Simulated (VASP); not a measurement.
# CuO (P4/nmm) in VASP: a series of runs

CuO is run at these levels: PBE+U; tasks: single point.

All numbers are computed with VASP 6.6.1; they aren't measurements. Logs are shortened: lines on timing, memory, paths and dates and some standing lists are left out, and cuts for length are marked.

## (1) The cell of the first run

It takes space group P4/nmm (No. 129, tetragonal). Conventional cell: a = 3.175 Å, b = 3.175 Å, c = 4.650 Å, α = 90.00°, β = 90.00°, γ = 90.00°. Cu (site symmetry -4m2) has 4 O at 2.02 Å and 4 Cu at 2.25 Å within 2.7 Å. Within 2.7 Å of O (site symmetry 4mm) lie 4 Cu at 2.02 Å.

## (2) Single point, PBE+U, collinear spin, ferromagnetic start

INCAR reads:

```
SYSTEM = CuO
PREC = Accurate ; ENCUT = 600
EDIFF = 1E-6 ; ISMEAR = 0
SIGMA = 0.05 ; LREAL = .FALSE.
LASPH = .TRUE. ; NELM = 200
ALGO = Normal ; ISIF = 2
LWAVE = .FALSE. ; LCHARG = .FALSE.
ISPIN = 2 ; MAGMOM = 0.49 0.49 0.59 0.59
LORBIT = 11 ; LMAXMIX = 4
LDAU = .TRUE. ; LDAUTYPE = 2
LDAUL = 2 -1 ; LDAUU = 2 0
LDAUJ = 0 0 ; LDAUPRINT = 1
GGA = PE ; NBANDS = 29
GGA_COMPAT = .FALSE.
```

KPOINTS reads:

```
Automatic mesh
0
G
  6 6 4
  0 0 0
```

POSCAR reads:

```
CuO
1.0
    3.1754955000      0.0000000000      0.0000000000
    0.0000000000      3.1754955000      0.0000000000
    0.0000000000      0.0000000000      4.6495318700
Cu O
2 2
Direct
    0.0000000000      0.0000000000      0.0000000000
    0.5000000000      0.5000000000      0.0000000000
    0.5000000000      0.0000000000      0.2670000000
    0.0000000000      0.5000000000      0.7330000000
```

Potentials or basis: VASP PAW PBE potentials, release 64 (Cu, O).

Command:

```console
$ cat potpaw_PBE.64/Cu/POTCAR potpaw_PBE.64/O/POTCAR > POTCAR
$ mpirun -np 1 vasp_std > vasp.out
```

OUTCAR:

```text
SYSTEM = CuO
   PREC = Accurate
   ENCUT = 600
   EDIFF = 1E-6
   ISMEAR = 0
   LREAL = .FALSE.
   LASPH = .TRUE.
   NELM = 200
   ISIF = 2
   ISPIN = 2
   LORBIT = 11
   GGA = PE

 ion  position               nearest neighbor table
   1  0.000  0.000  0.000-   3 2.02   4 2.02   4 2.02   3 2.02   2 2.25   2 2.25   2 2.25   2 2.25

   2  0.500  0.500  0.000-   3 2.02   4 2.02   3 2.02   4 2.02   1 2.25   1 2.25   1 2.25   1 2.25

   3  0.500  0.000  0.267-   1 2.02   2 2.02   2 2.02   1 2.02
   4  0.000  0.500  0.733-   1 2.02   2 2.02   1 2.02   2 2.02

  LATTYP: Found a simple tetragonal cell.
 ALAT       =     3.1754955000
 C/A-ratio  =     1.4641909806

  Lattice vectors:

 A1 = (   3.1754955000,   0.0000000000,   0.0000000000)
 A2 = (   0.0000000000,   3.1754955000,   0.0000000000)
 A3 = (   0.0000000000,   0.0000000000,   4.6495318700)

Analysis of symmetry for initial positions (statically):
=====================================================================
 Subroutine PRICEL returns:
 Original cell was already a primitive cell.

 Routine SETGRP: Setting up the symmetry group for a
 simple tetragonal supercell.

 Subroutine GETGRP returns: Found 16 space group operations
 (whereof  8 operations were pure point group operations)
 out of a pool of 16 trial point group operations.

The static configuration has the point symmetry D_2d.
 The point group associated with its full space group is D_4h.

Analysis of symmetry for dynamics (positions and initial velocities):
=====================================================================
 Subroutine PRICEL returns:
 Original cell was already a primitive cell.

 Routine SETGRP: Setting up the symmetry group for a
 simple tetragonal supercell.

 Subroutine GETGRP returns: Found 16 space group operations
 (whereof  8 operations were pure point group operations)
 out of a pool of 16 trial point group operations.

The dynamic configuration has the point symmetry D_2d.
 The point group associated with its full space group is D_4h.

Analysis of structural, dynamic, and magnetic symmetry:
=====================================================================
 Subroutine PRICEL returns:
 Original cell was already a primitive cell.

 Routine SETGRP: Setting up the symmetry group for a
 simple tetragonal supercell.

 Subroutine GETGRP returns: Found 16 space group operations
 (whereof  8 operations were pure point group operations)
 out of a pool of 16 trial point group operations.

The overall configuration has the point symmetry D_2d.
 The point group associated with its full space group is D_4h.

 Subroutine INISYM returns: Found 16 space group operations
 (whereof  8 operations are pure point group operations),
 and found     1 'primitive' translations

----------------------------------------------------------------------------------------

                                     Primitive cell

  volume of cell :      46.8848

  direct lattice vectors                    reciprocal lattice vectors
     3.175495500  0.000000000  0.000000000     0.314911484  0.000000000  0.000000000
     0.000000000  3.175495500  0.000000000     0.000000000  0.314911484  0.000000000
     0.000000000  0.000000000  4.649531870     0.000000000  0.000000000  0.215075416

  length of vectors
[... 147 lines left out ...]
 -0.0000  0.0000  0.0000  0.0000  0.9096

 occupancies and eigenvectors

  o =  0.8315  v =  0.0000  0.0000  0.0000  0.0000  0.0000  0.0000 -0.1781 -0.0000 -0.9840 -0.0000      0.0000  0.0000  0.0000  0.0000  0.0000  0.0000  0.0000  0.0000  0.0000  0.0000
  o =  0.8315  v =  0.0000  0.0000  0.0000  0.0000  0.0000  0.0000  0.9840  0.0000 -0.1781  0.0000      0.0000  0.0000  0.0000  0.0000  0.0000  0.0000  0.0000  0.0000  0.0000  0.0000
  o =  0.9096  v =  0.0000  0.0000  0.0000  0.0000  0.0000  0.0000  0.0000  0.0000  0.0000 -1.0000      0.0000  0.0000  0.0000  0.0000  0.0000  0.0000  0.0000  0.0000  0.0000  0.0000
  o =  0.9141  v =  0.0000  0.0000  0.0000  0.0000  0.0000  1.0000  0.0000  0.0000  0.0000  0.0000      0.0000  0.0000  0.0000  0.0000  0.0000  0.0000  0.0000  0.0000  0.0000  0.0000
  o =  0.9223  v =  0.0000  0.0000  0.0000  0.0000  0.0000  0.0000  0.0000 -1.0000  0.0000 -0.0000      0.0000  0.0000  0.0000  0.0000  0.0000  0.0000  0.0000  0.0000  0.0000  0.0000
  o =  0.9656  v =  1.0000  0.0000  0.0000  0.0000  0.0000  0.0000  0.0000  0.0000  0.0000  0.0000      0.0000  0.0000  0.0000  0.0000  0.0000  0.0000  0.0000  0.0000  0.0000  0.0000
  o =  0.9679  v =  0.0000  0.0000 -1.0000 -0.0000  0.0000  0.0000  0.0000  0.0000  0.0000  0.0000      0.0000  0.0000  0.0000  0.0000  0.0000  0.0000  0.0000  0.0000  0.0000  0.0000
  o =  0.9758  v =  0.0000 -0.0000  0.0000 -0.0000  1.0000  0.0000  0.0000  0.0000  0.0000  0.0000      0.0000  0.0000  0.0000  0.0000  0.0000  0.0000  0.0000  0.0000  0.0000  0.0000
  o =  0.9788  v =  0.0000  0.6587  0.0000 -0.7524 -0.0000  0.0000  0.0000  0.0000  0.0000  0.0000      0.0000  0.0000  0.0000  0.0000  0.0000  0.0000  0.0000  0.0000  0.0000  0.0000
  o =  0.9788  v =  0.0000  0.7524 -0.0000  0.6587  0.0000  0.0000  0.0000  0.0000  0.0000  0.0000      0.0000  0.0000  0.0000  0.0000  0.0000  0.0000  0.0000  0.0000  0.0000  0.0000

atom =   2  type =  1  l = 2

 onsite density matrix

spin component  1

  0.9656 -0.0000 -0.0000  0.0000 -0.0000
 -0.0000  0.9788 -0.0000  0.0000 -0.0000
 -0.0000 -0.0000  0.9679 -0.0000 -0.0000
  0.0000  0.0000 -0.0000  0.9788 -0.0000
 -0.0000 -0.0000 -0.0000 -0.0000  0.9758

spin component  2

  0.9141  0.0000  0.0000 -0.0000  0.0000
  0.0000  0.8315  0.0000 -0.0000  0.0000
  0.0000  0.0000  0.9223 -0.0000 -0.0000
 -0.0000 -0.0000 -0.0000  0.8315  0.0000
  0.0000  0.0000 -0.0000  0.0000  0.9096

 occupancies and eigenvectors

  o =  0.8315  v =  0.0000  0.0000  0.0000  0.0000  0.0000  0.0000  0.3435  0.0000  0.9392  0.0000      0.0000  0.0000  0.0000  0.0000  0.0000  0.0000  0.0000  0.0000  0.0000  0.0000
  o =  0.8315  v =  0.0000  0.0000  0.0000  0.0000  0.0000  0.0000  0.9392 -0.0000 -0.3435 -0.0000      0.0000  0.0000  0.0000  0.0000  0.0000  0.0000  0.0000  0.0000  0.0000  0.0000
  o =  0.9096  v =  0.0000  0.0000  0.0000  0.0000  0.0000  0.0000  0.0000  0.0000 -0.0000  1.0000      0.0000  0.0000  0.0000  0.0000  0.0000  0.0000  0.0000  0.0000  0.0000  0.0000
  o =  0.9141  v =  0.0000  0.0000  0.0000  0.0000  0.0000  1.0000  0.0000  0.0000  0.0000  0.0000      0.0000  0.0000  0.0000  0.0000  0.0000  0.0000  0.0000  0.0000  0.0000  0.0000
  o =  0.9223  v =  0.0000  0.0000  0.0000  0.0000  0.0000  0.0000  0.0000  1.0000 -0.0000 -0.0000      0.0000  0.0000  0.0000  0.0000  0.0000  0.0000  0.0000  0.0000  0.0000  0.0000
  o =  0.9656  v =  1.0000  0.0000  0.0000  0.0000  0.0000  0.0000  0.0000  0.0000  0.0000  0.0000      0.0000  0.0000  0.0000  0.0000  0.0000  0.0000  0.0000  0.0000  0.0000  0.0000
  o =  0.9679  v =  0.0000 -0.0000 -1.0000  0.0000  0.0000  0.0000  0.0000  0.0000  0.0000  0.0000      0.0000  0.0000  0.0000  0.0000  0.0000  0.0000  0.0000  0.0000  0.0000  0.0000
  o =  0.9758  v =  0.0000 -0.0000  0.0000  0.0000  1.0000  0.0000  0.0000  0.0000  0.0000  0.0000      0.0000  0.0000  0.0000  0.0000  0.0000  0.0000  0.0000  0.0000  0.0000  0.0000
  o =  0.9788  v =  0.0000 -1.0000  0.0000 -0.0000 -0.0000  0.0000  0.0000  0.0000  0.0000  0.0000      0.0000  0.0000  0.0000  0.0000  0.0000  0.0000  0.0000  0.0000  0.0000  0.0000
  o =  0.9788  v =  0.0000  0.0000 -0.0000 -1.0000  0.0000  0.0000  0.0000  0.0000  0.0000  0.0000      0.0000  0.0000  0.0000  0.0000  0.0000  0.0000  0.0000  0.0000  0.0000  0.0000

 number of electron      34.0000000 magnetization       2.0017057

 Free energy of the ion-electron system (eV)
  ---------------------------------------------------
  ext. energy  EPLUGINS =         0.00000000
  ---------------------------------------------------
  free energy    TOTEN  =       -14.85567356 eV

  energy without entropy =      -14.85238201  energy(sigma->0) =      -14.85402779

 E-fermi :   2.9766     XC(G=0): -10.7093

 val. band max:        2.9681173609   @ k =   0.3333   0.0000   0.2500
 cond. band min:       2.9769618154   @ k =   0.3333   0.1667   0.0000
 fundamental gap:      0.0088444545
 Fermi energy:         2.9765685217

 spin component 1

 k-point     1 :       0.0000    0.0000    0.0000
  band No.  band energies     occupation
      1     -15.8117      1.00000
      2     -15.0794      1.00000
      3      -3.6772      1.00000
      4      -2.9953      1.00000
      5      -2.5122      1.00000
      6      -2.5122      1.00000
[... 1529 lines left out ...]
     28      22.3032      0.00000
     29      23.9177      0.00000

 [... further k-points ...]

------------------------ aborting loop because EDIFF is reached ----------------------------------------

  FORCE on cell =-STRESS in cart. coord.  units (eV):
  Direction    XX          YY          ZZ          XY          YZ          ZX
  --------------------------------------------------------------------------------------
  -------------------------------------------------------------------------------------
  Total        8.2310992      8.2310992     -2.1087647      0.0000000      0.0000000      0.0000000
  in kB      281.2782737    281.2782737    -72.0620255      0.0000000      0.0000000      0.0000000
  external PRESSURE =     163.4981740 kB  Pullay stress =       0.0000000 kB

 VOLUME and BASIS-vectors are now :
 -----------------------------------------------------------------------------
  energy-cutoff  :      600.00
  volume of cell :       46.88
      direct lattice vectors                 reciprocal lattice vectors
     3.175495500  0.000000000  0.000000000     0.314911484  0.000000000  0.000000000
     0.000000000  3.175495500  0.000000000     0.000000000  0.314911484  0.000000000
     0.000000000  0.000000000  4.649531870     0.000000000  0.000000000  0.215075416

 POSITION                                       TOTAL-FORCE (eV/Angst)
 -----------------------------------------------------------------------------------
      0.00000      0.00000      0.00000         0.000000      0.000000      0.000000
      1.58775      1.58775      0.00000         0.000000     -0.000000      0.000000
      1.58775      0.00000      1.24143        -0.000000      0.000000     -0.826350
      0.00000      1.58775      3.40811        -0.000000      0.000000      0.826350
 -----------------------------------------------------------------------------------
    total drift:                                0.000000      0.000000     -0.000000

  FREE ENERGIE OF THE ION-ELECTRON SYSTEM (eV)
  ---------------------------------------------------
  free  energy   TOTEN  =       -14.8556735618 eV

  energy  without entropy=      -14.8523820120  energy(sigma->0) =      -14.85402779

 total charge

# of ion       s       p       d       tot
------------------------------------------
    1        0.414   0.489   9.253  10.155
    2        0.414   0.489   9.253  10.155
    3        1.587   3.261   0.000   4.847
    4        1.587   3.261   0.000   4.847
--------------------------------------------------
tot          4.000   7.499  18.505  30.005

 magnetization (x)

# of ion       s       p       d       tot
------------------------------------------
    1       -0.018  -0.007   0.458   0.433
    2       -0.018  -0.007   0.458   0.433
    3        0.006   0.492   0.000   0.498
    4        0.006   0.492   0.000   0.498
--------------------------------------------------
tot         -0.024   0.971   0.916   1.863
```

It took 2.3 min on 1 thread of Intel Xeon 8481C, shared host; peak memory 0.24 GiB.

What came out:

```yaml
Free_energy: -14.8557 eV
Pressure: 16.3 GPa
Largest_force: 0.826 eV/Å
Band_gap_on_the_k_mesh: zero (filled and empty bands overlap)
Net_moment: 2.00 μB per cell
Site_moments: Cu +0.43; O +0.50 μB
Valence_electrons_inside_the_program's_atomic_spheres: Cu 10.15; O 4.85
```

Forces in eV/Å, atoms in the order of the input:
```
Cu   0.000  0.000  0.000
Cu   0.000  0.000  0.000
O    0.000  0.000 -0.826
O    0.000  0.000  0.826
```

Levels at points of the mesh, in eV from the Fermi level:
Spin up:
```csv
k point,band 14,band 15,band 16,band 17,band 18,band 19,band 20,band 21,band 22,band 23
"(0.00, 0.00, 0.00)",-1.70,-1.24,-0.72,-0.13,-0.13,1.13,6.52,11.10,11.10,12.13
"(0.50, 0.00, 0.00)",-2.97,-0.84,-0.84,-0.57,-0.57,5.20,5.20,10.73,10.73,13.07
"(0.50, 0.50, 0.00)",-2.46,-2.10,-2.10,-1.04,-1.04,5.57,5.57,9.22,9.22,14.25
"(0.00, 0.00, 0.50)",-1.57,-1.24,-1.21,-0.31,-0.31,2.64,5.70,11.08,11.08,13.13
"(0.50, 0.00, 0.50)",-3.01,-0.54,-0.54,-0.46,-0.46,5.08,5.08,9.74,9.74,14.17
"(0.50, 0.50, 0.50)",-2.46,-2.38,-2.38,-0.91,-0.91,6.46,6.46,9.20,9.20,13.32
```
Spin down:
```csv
k point,band 13,band 14,band 15,band 16,band 17,band 18,band 19,band 20
"(0.00, 0.00, 0.00)",-0.79,-0.79,-0.67,0.07,0.92,0.92,1.48,6.64
"(0.50, 0.00, 0.00)",-2.33,-2.33,-0.02,-0.02,0.40,0.40,5.69,5.69
"(0.50, 0.50, 0.00)",-1.51,-1.51,-1.39,-1.39,-0.39,-0.39,5.85,5.85
"(0.00, 0.00, 0.50)",-0.67,-0.65,-0.65,-0.45,0.72,0.72,3.17,5.87
"(0.50, 0.00, 0.50)",-2.42,-2.42,0.40,0.40,0.45,0.45,5.48,5.48
"(0.50, 0.50, 0.50)",-1.74,-1.74,-1.51,-1.51,-0.24,-0.24,6.81,6.81
```

Eigenvalues of the final occupation matrices:
```csv
site,spin,trace,eigenvalues
site 1 d,1,4.87,0.97 0.97 0.98 0.98 0.98
site 1 d,2,4.41,0.83 0.83 0.91 0.91 0.92
site 2 d,1,4.87,0.97 0.97 0.98 0.98 0.98
site 2 d,2,4.41,0.83 0.83 0.91 0.91 0.92
```

Caveat: the stress differs along the axes, from -7 to 28 GPa.

(Part 1 of 2 ends here.)
